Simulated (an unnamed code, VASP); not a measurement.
# Cd: VASP beside the unnamed code

```
Cd
1.0
     4.95941    0.00000    0.00000
    -2.47970    4.29497    0.00000
     0.00000    0.00000    3.04012
Cd
3
Cartesian
  0.0000 0.0000 0.0000
  0.0000 2.8633 1.5201
  2.4797 1.4317 1.5201
```

Alike in both runs: task relaxation of cell and atoms; functional BLYP; k mesh 7 × 7 × 10; occupations fermi-dirac, width 0.1 eV; no spin polarisation.

```csv
,VASP,unnamed code
version,VASP 6.6.1,unnamed code
potentials or method,"VASP PAW PBE potentials, release 64 (Cd), cutoff 600 eV","plane waves (420 eV) with PAW, scalar-relativistic"
valence electrons in the cell,36,60
```

VASP gave:

```
relaxed volume (Å³/atom)                                     : 28.54
relaxed cell length with the largest relative difference (Å) : 3.213
```

**Question.** Which values does the unnamed code return?

**Answer.** Relaxed volume (Å³/atom): 28.49; relaxed cell length with the largest relative difference (Å): 3.208.

VASP's potentials were made for PBE, not for BLYP. VASP's potentials hold 36 valence electrons a cell and the unnamed code's 60, so a difference there can come from the potentials and not from the codes.

Noted on VASP's run: the volume moved by over 15 %.

How long it took:

|  | VASP | unnamed code |
| --- | --- | --- |
| wall time | not given | 29 s |
| run on | 1 core | 2 threads |
| processor | Intel Xeon 6975P-C | Intel Xeon Platinum 8259CL (Skylake/Cascade Lake) |
| launch command | `mpirun -np 1 vasp_std > vasp.out` | `dft run input.yaml --threads 2 --pin off --max-ram 5120MiB --backend cpu --events-out ev --progress --plain --runs-dir out` |

Each run was timed once on a host shared with other jobs, which can slow it. The unnamed code's time covers its whole relaxation, of 11 steps. The unnamed code was a development build.
